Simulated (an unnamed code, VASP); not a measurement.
**One calculation of NaCl, two programs**

Contents of POSCAR:

```
NaCl
1.0
    3.6020791545      0.0000000000      0.0000000000
    0.0000000000      3.6020791545      0.0000000000
    0.0000000000      0.0000000000      3.6020791545
Na Cl
1 1
Direct
    0.0000000000      0.0000000000      0.0000000000
    0.5000000000      0.5000000000      0.5000000000
```

Contents of INCAR.step1:

```
SYSTEM = NaCl
PREC = Accurate
ENCUT = 1250
ISMEAR = 0
SIGMA = 0.01
LREAL = .FALSE.
LASPH = .TRUE.
NELM = 120
NBANDS = 15
GGA = PE
ALGO = Normal
EDIFF = 1E-5
LWAVE = .TRUE.
LCHARG = .FALSE.
GGA_COMPAT = .FALSE.
```

INCAR.step2

```
SYSTEM = NaCl
PREC = Accurate
ENCUT = 1250
EDIFF = 1E-6
ISMEAR = 0
SIGMA = 0.01
LREAL = .FALSE.
LASPH = .TRUE.
NELM = 120
ALGO = Normal
ISIF = 2
LWAVE = .FALSE.
LCHARG = .TRUE.
METAGGA = R2SCAN
LMIXTAU = .TRUE.
LELF = .TRUE.
LVHAR = .TRUE.
NBANDS = 15
ISTART = 1
GGA_COMPAT = .FALSE.
```

KPOINTS

```
regular mesh
0
G
  8 8 8
  0 0 0
```

Input for the unnamed code:

```yaml
crystal:
  lattice:
    - [3.6020791545, 0.0, 0.0]
    - [0.0, 3.6020791545, 0.0]
    - [0.0, 0.0, 3.6020791545]
  atoms:
    - { symbol: Na, position: [0.0, 0.0, 0.0] }
    - { symbol: Cl, position: [0.5, 0.5, 0.5] }
kpoints:
  mp_grid: { grid: [8, 8, 8] }
  band_path:
    path:
      - [0.0, 0.0, 0.0]
      - [0.0, 0.5, 0.0]
      - [0.5, 0.5, 0.0]
      - [0.5, 0.5, 0.5]
      - [0.0, 0.5, 0.5]
    npoints: 1
hamiltonian:
  xc: r2scan
scf:
  occupations: { method: fixed }
  n_extra_bands: 4
output:
  forces: true
  stress: true
  eigenvalues: true
```

Change from the starting cell: hydrostatic strain +4.1%.

Alike in both runs: task single point; functional r2SCAN; k mesh 8 × 8 × 8; no spin polarisation.

|  | VASP | unnamed code |
| --- | --- | --- |
| version | VASP 6.6.1 | unnamed code |
| potentials or method | VASP PAW PBE potentials, release 64 (Na_sv, Cl) | plane waves, PAW |
| plane-wave cutoff (eV) | 1250 | 500 |
| occupations | gaussian, width 0.01 eV | fixed |
| valence electrons in the cell | 16 | 16 |

```tsv
	VASP	unnamed code	unnamed code less VASP
gap on the k mesh at the Fermi level (eV)	4.50	4.50	0.000
pressure (GPa)	-2.7	-2.7	+0.06
```

VASP's potentials were made for PBE, not for r2SCAN.

Time and hardware:

- unnamed code: 4 s of wall time on 4 threads (processor not recorded), started by `dft run input.yaml --threads 4 --pin off --max-ram 3686MiB --backend cpu --events-out ev --progress --plain --runs-dir out`.

Each time is that of a single run on a host shared with other jobs, which can slow it. A run may also have computed things that aren't shown. The unnamed code was a development build. These times show the scale of the cost.
